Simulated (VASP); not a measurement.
## ZnClF: single point with HSE06

System: ZnClF, a slab with vacuum.

```
Zn F Cl
1.0
     3.37306    0.00000    0.00000
    -1.68653    2.92116    0.00000
     0.00000    0.00000   28.34942
Zn F Cl
1 1 1
Cartesian
  0.0000 0.0000 9.1738
  0.0000 1.9474 10.0661
  1.6865 0.9737 7.7602
```

```json
{"Program": "VASP 6.6.1", "Task": "single point", "Functional": "HSE06", "Potentials or basis": "VASP PAW PBE potentials, release 64 (Zn, F, Cl)", "Cutoff": "520 eV", "k mesh": "6 × 6 × 1", "Occupations": "fermi-dirac, width 0.02 eV", "Spin": "no spin polarisation", "Dipole correction": "yes", "Grid for exact exchange (PRECFOCK)": "Normal", "Further INCAR settings": "ALGO = Normal; EDIFF = 1e-06; NBANDS = 20", "Share of exact exchange": "0.25", "Screening parameter": "0.2079 1/Å"}
```

* Largest force: 0.036 eV/Å
* Band gap on the k mesh: 5.01 eV

Forces on the atoms (eV/Å):
```
Zn   0.000  0.000 -0.009
F    0.000  0.000  0.036
Cl   0.000  0.000 -0.027
```

Levels at points of the mesh, in eV from the valence-band top:
| k point | band 9 | band 10 | band 11 | band 12 | band 13 | band 14 | band 15 | band 16 | band 17 | band 18 |
| --- | --- | --- | --- | --- | --- | --- | --- | --- | --- | --- |
| (0.00, 0.00, 0.00) | -2.94 | -2.94 | -2.14 | 0.00 | 0.00 | 5.01 | 7.84 | 8.19 | 8.54 | 8.66 |
| (0.50, 0.00, 0.00) | -4.40 | -3.67 | -2.90 | -1.14 | -0.59 | 6.92 | 9.29 | 10.73 | 11.50 | 12.23 |

It took 20 min on 1 thread of Intel(R) Xeon(R) Platinum 8488C (Sapphire Rapids) (shared host), peak memory 0.59 GiB.

Caveat: the PAW data sets were made with another functional, which shifts forces and pressure a little.
